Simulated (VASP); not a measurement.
**Si: single point with PBE**

System: Si, a slab with vacuum.

```
Si
1.0
     7.73507    0.00000    0.00000
     0.00000    7.73507    0.00000
     0.00000    0.00000   19.61151
Si
17
Direct
  0.00000 0.25000 0.20396
  0.00000 0.75000 0.20396
  0.50000 0.25000 0.20396
  0.50000 0.75000 0.20396
  0.00000 0.00000 0.27369
  0.00000 0.50000 0.27369
  0.50000 0.00000 0.27369
  0.50000 0.50000 0.27369
  0.25000 0.00000 0.34523
  0.25000 0.50000 0.34523
  0.75000 0.00000 0.34523
  0.75000 0.50000 0.34523
  0.25000 0.25000 0.41361
  0.25000 0.75000 0.41361
  0.75000 0.25000 0.41361
  0.75000 0.75000 0.41361
  0.37500 0.31250 0.51288
```

```
Program                : VASP 6.6.1
Task                   : single point
Functional             : PBE
Potentials or basis    : VASP PAW PBE potentials, release 64 (Si)
Cutoff                 : 520 eV
k mesh                 : 4 × 4 × 1
Occupations            : gaussian, width 0.05 eV
Spin                   : collinear spin
Starting moments       : [0.0, 0.0, 0.0, 0.0, 0.0, 0.0, 0.0, 0.0, 0.0, 0.0, 0.0, 0.0, 0.0, 0.0, 0.0, 0.0, 2.0] μB
Dipole correction      : yes
Further INCAR settings : LREAL = Auto; ALGO = Normal; EDIFF = 1e-06; NBANDS = 52
```

* Largest force: 0.656 eV/Å
* Net moment: 0.36 μB per cell
* Site moments: Si +0.00, +0.02, -0.00, +0.03, +0.01 (each value once) μB
* Valence electrons inside the program's atomic spheres: Si 1.57, 1.58, 1.66, 1.65, 1.67, 1.68, 1.55 (each value once)

Forces on the atoms (eV/Å):
```
Si   0.078  0.023  0.296
Si   0.081 -0.022  0.100
Si  -0.127 -0.004  0.216
Si   0.023 -0.001  0.061
Si  -0.030 -0.065 -0.091
Si  -0.096  0.016 -0.186
Si   0.006  0.069 -0.145
Si   0.000 -0.069 -0.141
Si  -0.030 -0.206 -0.040
Si   0.015  0.321 -0.056
Si  -0.045 -0.182  0.039
Si  -0.006  0.164  0.017
Si  -0.018 -0.216 -0.578
Si   0.019 -0.158  0.180
Si  -0.489  0.107  0.274
Si   0.007 -0.013  0.077
Si   0.611  0.236 -0.021
```

Levels at points of the mesh, in eV from the Fermi level:
Spin up:
```
           k point  band 31  band 32  band 33  band 34  band 35  band 36  band 37  band 38
(0.00, 0.00, 0.00)    -0.68    -0.52    -0.33    -0.07     0.23     0.37     0.38     0.56
(0.50, 0.00, 0.00)    -0.72    -0.64    -0.61     0.07     0.29     0.35     0.74     0.83
(0.00, 0.50, 0.00)    -0.70    -0.42    -0.26    -0.26    -0.13    -0.05    -0.04     0.64
(0.50, 0.50, 0.00)    -0.51    -0.41    -0.34     0.05     0.23     0.24     0.51     0.63
```
Spin down:
```csv
k point,band 31,band 32,band 33,band 34,band 35,band 36,band 37,band 38
"(0.00, 0.00, 0.00)",-0.67,-0.47,-0.28,-0.02,0.25,0.38,0.41,0.59
"(0.50, 0.00, 0.00)",-0.69,-0.61,-0.59,0.13,0.32,0.35,0.80,0.88
"(0.00, 0.50, 0.00)",-0.64,-0.42,-0.26,-0.23,-0.12,0.00,0.01,0.65
"(0.50, 0.50, 0.00)",-0.46,-0.40,-0.30,0.07,0.25,0.26,0.57,0.64
```

It took 13 min on 4 MPI ranks on Intel(R) Xeon(R) 6975P-C (Granite Rapids), with other jobs on the host, peak memory 1.9 GiB a rank.
